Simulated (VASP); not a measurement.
# BaTiO3 (Pm-3m) in VASP: single point with PBEsol

Aim: the single point of BaTiO3 with PBEsol.

Program: VASP 6.6.1. These are calculated values, not measurements. Logs are shortened: lines on timing, memory, paths and dates and some standing lists are left out, and cuts for length are marked.

**1. The cell of the first run**

It takes space group Pm-3m (No. 221, cubic). The conventional cell has a = 3.970 Å, b = 3.970 Å, c = 3.970 Å, α = 90.00°, β = 90.00°, γ = 90.00°. Within 3.7 Å of Ba (site symmetry m-3m) lie 12 O at 2.81 Å and 8 Ti at 3.44 Å. Ti (site symmetry m-3m) has 6 O at 1.98 Å within 2.6 Å. Within 2.6 Å of O (site symmetry 4/mmm) lie 2 Ti at 1.98 Å.

**2. Single point, PBEsol**

Contents of INCAR:

```
PREC = Accurate
ENCUT = 1340
EDIFF = 1E-6
ISMEAR = -1
SIGMA = 0.02
LREAL = F
LASPH = T
NELM = 120
ALGO = Normal
ISIF = 2
LWAVE = F
LCHARG = F
GGA = PS
NBANDS = 28
GGA_COMPAT = F
```

Contents of KPOINTS:

```
Automatic mesh
0
Gamma
  6 6 6
```

Contents of POSCAR:

```
BaTiO3
1.0
    3.9699011555      0.0000000000      0.0000000000
    0.0000000000      3.9699011555      0.0000000000
    0.0000000000      0.0000000000      3.9699011555
Ba Ti O
1 1 3
Direct
    0.5000000000      0.5000000000      0.5000000000
    0.0000000000      0.0000000000      0.0000000000
    0.5000000000      0.0000000000      0.0000000000
    0.0000000000      0.5000000000      0.0000000000
    0.0000000000      0.0000000000      0.5000000000
```

Potentials or basis: VASP PAW PBE potentials, release 64 (Ba_sv, Ti_sv, O_h).

The run is started by

```sh
$ cat potpaw_PBE.64/Ba_sv/POTCAR potpaw_PBE.64/Ti_sv/POTCAR potpaw_PBE.64/O_h/POTCAR > POTCAR
$ mpirun -np 1 vasp_std > vasp.out
```

OUTCAR:

```text
PREC = Accurate
   ENCUT = 1340
   EDIFF = 1E-6
   ISMEAR = -1
   LREAL = F
   LASPH = T
   NELM = 120
   ISIF = 2
   GGA = PS

 ion  position               nearest neighbor table
   1  0.500  0.500  0.500-   3 2.81   4 2.81   5 2.81   3 2.81   4 2.81   3 2.81   5 2.81   3 2.81
                             4 2.81   5 2.81   4 2.81   5 2.81   2 3.44   2 3.44   2 3.44   2 3.44
   2  0.000  0.000  0.000-   3 1.98   4 1.98   5 1.98   5 1.98   4 1.98   3 1.98   1 3.44   1 3.44
                             1 3.44   1 3.44   1 3.44   1 3.44   1 3.44   1 3.44
   3  0.500  0.000  0.000-   2 1.98   2 1.98   1 2.81   1 2.81   1 2.81   1 2.81
   4  0.000  0.500  0.000-   2 1.98   2 1.98   1 2.81   1 2.81   1 2.81   1 2.81
   5  0.000  0.000  0.500-   2 1.98   2 1.98   1 2.81   1 2.81   1 2.81   1 2.81

  LATTYP: Found a simple cubic cell.
 ALAT       =     3.9699011555

  Lattice vectors:

 A1 = (   3.9699011555,   0.0000000000,   0.0000000000)
 A2 = (   0.0000000000,   3.9699011555,   0.0000000000)
 A3 = (   0.0000000000,   0.0000000000,   3.9699011555)

Analysis of symmetry for initial positions (statically):
=====================================================================
 Subroutine PRICEL returns:
 Original cell was already a primitive cell.

 Routine SETGRP: Setting up the symmetry group for a
 simple cubic supercell.

 Subroutine GETGRP returns: Found 48 space group operations
 (whereof 48 operations were pure point group operations)
 out of a pool of 48 trial point group operations.

The static configuration has the point symmetry O_h .

Analysis of symmetry for dynamics (positions and initial velocities):
=====================================================================
 Subroutine PRICEL returns:
 Original cell was already a primitive cell.

 Routine SETGRP: Setting up the symmetry group for a
 simple cubic supercell.

 Subroutine GETGRP returns: Found 48 space group operations
 (whereof 48 operations were pure point group operations)
 out of a pool of 48 trial point group operations.

The dynamic configuration has the point symmetry O_h .

 Subroutine INISYM returns: Found 48 space group operations
 (whereof 48 operations are pure point group operations),
 and found     1 'primitive' translations

----------------------------------------------------------------------------------------

                                     Primitive cell

[... 91 lines left out ...]
   EDIFF  = 0.1E-05   stopping-criterion for ELM
   LREAL  =      F    real-space projection
   EDIFFG = 0.1E-04   stopping-criterion for IOM
   NSW    =      0    number of steps for IOM
   IBRION =     -1    ionic relax: 0-MD 1-quasi-New 2-CG
   NFREE  =      0    steps in history (QN), initial steepest desc. (CG)
   ISIF   =      2    stress and relaxation
   ISYM   =      2    0-nonsym 1-usesym 2-fastsym
   POTIM  = 0.5000    time-step for ionic-motion
   TEBEG  =    0.0;   TEEND  =   0.0 temperature during run
   PSTRESS=    0.0 pullay stress
   NELECT =      40.0000    total number of electrons
   NUPDOWN=      -1.0000    fix difference up-down
   EMIN   =  10.00;   EMAX   =-10.00  energy-range for DOS
   EFERMI =   0.00;   METHOD = LEGACY
   ISMEAR =    -1;   SIGMA  =   0.02  broadening in eV -4-tet -1-fermi 0-gaus
   EFERMI_NEDOS =   21; number of points for ismear=-14 and -15
   IALGO  =     38    algorithm
   IMIX   =      4    mixing-type and parameters
     AMIX     =   0.40;   BMIX     =  1.00
     AMIX_MAG =   1.60;   BMIX_MAG =  1.00
  volume/ion in A,a.u.               =      12.51        84.44
  Fermi-wavevector in a.u.,A,eV,Ry     =   1.410312  2.665103 27.061707  1.988979
  Thomas-Fermi vector in A             =   2.532278
   LORBIT       =      0    0 simple, 1 ext, 2 COOP (PROOUT), +10 PAW based schemes
   GGA     = PS    functional components
   LHFCALC =     F    Hartree Fock is set to
   AEXX    =    0.0000 exact exchange contribution
   IVDW    =     0    specifies the selected vdW correction
   LEPSILON=     F    determine dielectric tensor
   LRPA    =     F    only Hartree local field effects (RPA)
 non-spin polarized calculation
  energy-cutoff  :     1340.00
  volume of cell :       62.57
 maximum number of plane-waves:      6988
 NGX is ok and might be reduce to    48

 number of electron      40.0000003 magnetization

 Free energy of the ion-electron system (eV)
  ---------------------------------------------------
  ext. energy  EPLUGINS =         0.00000000
  ---------------------------------------------------
  free energy    TOTEN  =       -41.99947008 eV

  energy without entropy =      -41.99947008  energy(sigma->0) =      -41.99947008

 E-fermi :   4.7512     XC(G=0): -11.6519

 val. band max:        4.2473117010   @ k =   0.5000   0.5000   0.5000
 cond. band min:       5.9959679713   @ k =   0.0000   0.0000   0.0000
 fundamental gap:      1.7486562702
 Fermi energy:         4.7511848966

 k-point     1 :       0.0000    0.0000    0.0000
  band No.  band energies     occupation
      1     -52.0173      2.00000
      2     -28.3554      2.00000
      3     -28.3554      2.00000
      4     -28.3554      2.00000
      5     -20.4549      2.00000
      6     -12.6192      2.00000
[... 609 lines left out ...]
     27      12.2421      0.00000
     28      12.2421      0.00000

------------------------ aborting loop because EDIFF is reached ----------------------------------------

  FORCE on cell =-STRESS in cart. coord.  units (eV):
  Direction    XX          YY          ZZ          XY          YZ          ZX
  --------------------------------------------------------------------------------------
  -------------------------------------------------------------------------------------
  Total        0.7241663      0.7241663      0.7241663      0.0000000     -0.0000000      0.0000000
  in kB       18.5442720     18.5442720     18.5442720      0.0000000     -0.0000000      0.0000000
  external PRESSURE =      18.5442720 kB  Pullay stress =       0.0000000 kB

 VOLUME and BASIS-vectors are now :
 -----------------------------------------------------------------------------
  energy-cutoff  :     1340.00
  volume of cell :       62.57
      direct lattice vectors                 reciprocal lattice vectors
     3.969901156  0.000000000  0.000000000     0.251895440  0.000000000  0.000000000
     0.000000000  3.969901156  0.000000000     0.000000000  0.251895440  0.000000000
     0.000000000  0.000000000  3.969901156     0.000000000  0.000000000  0.251895440

 POSITION                                       TOTAL-FORCE (eV/Angst)
 -----------------------------------------------------------------------------------
      1.98495      1.98495      1.98495         0.000000      0.000000      0.000000
      0.00000      0.00000      0.00000         0.000000      0.000000      0.000000
      1.98495      0.00000      0.00000         0.000000      0.000000      0.000000
      0.00000      1.98495      0.00000         0.000000      0.000000      0.000000
      0.00000      0.00000      1.98495         0.000000      0.000000      0.000000
 -----------------------------------------------------------------------------------
    total drift:                                0.000000      0.000000      0.000000

  FREE ENERGIE OF THE ION-ELECTRON SYSTEM (eV)
  ---------------------------------------------------
  free  energy   TOTEN  =       -41.9994700817 eV

  energy  without entropy=      -41.9994700817  energy(sigma->0) =      -41.99947008
```

OSZICAR:

```text
N       E                     dE             d eps       ncg     rms          rms(c)
DAV:   1     0.670356762534E+03    0.67036E+03   -0.35679E+04  1120   0.311E+03
DAV:   2     0.755518510065E+02   -0.59480E+03   -0.56999E+03  1164   0.640E+02
DAV:   3    -0.434162585155E+02   -0.11897E+03   -0.11187E+03  1528   0.216E+02
DAV:   4    -0.519387102254E+02   -0.85225E+01   -0.84901E+01  1564   0.559E+01
DAV:   5    -0.522004854496E+02   -0.26178E+00   -0.26156E+00  1652   0.961E+00    0.234E+01
DAV:   6    -0.421417431024E+02    0.10059E+02   -0.51608E+01  1624   0.655E+01    0.976E+00
DAV:   7    -0.421357343790E+02    0.60087E-02   -0.84972E+00  1496   0.205E+01    0.688E+00
DAV:   8    -0.419912608891E+02    0.14447E+00   -0.95329E-01  1320   0.897E+00    0.266E+00
DAV:   9    -0.420184382044E+02   -0.27177E-01   -0.23872E-01  1560   0.323E+00    0.126E+00
DAV:  10    -0.420013999914E+02    0.17038E-01   -0.10548E-01  1408   0.294E+00    0.481E-01
DAV:  11    -0.419995110446E+02    0.18889E-02   -0.95184E-03  1652   0.760E-01    0.839E-02
DAV:  12    -0.419995031603E+02    0.78843E-05   -0.12352E-03  1364   0.343E-01    0.563E-02
DAV:  13    -0.419994711739E+02    0.31986E-04   -0.15026E-04  1584   0.848E-02    0.131E-02
DAV:  14    -0.419994717833E+02   -0.60937E-06   -0.41310E-05  1552   0.510E-02    0.157E-02
DAV:  15    -0.419994701579E+02    0.16254E-05   -0.58615E-06  1352   0.217E-02    0.389E-03
DAV:  16    -0.419994700817E+02    0.76210E-07   -0.28390E-07   752   0.478E-03
   1 F= -.41999470E+02 E0= -.41999470E+02  d E =-.281907E-12
```

Wall time 1.7 min (1 thread of Intel Xeon 6975P-C (Granite Rapids), shared host); peak memory 0.42 GiB.

Results:

* Free energy: -41.9995 eV
* Pressure: 1.9 GPa
* Band gap on the k mesh: 1.75 eV (least direct gap 1.87 eV)

Caveat: the PAW data sets were made with another functional, which shifts forces and pressure a little; spin-orbit coupling is left out, which moves the levels of the heavy elements. A k mesh can miss the band edges.
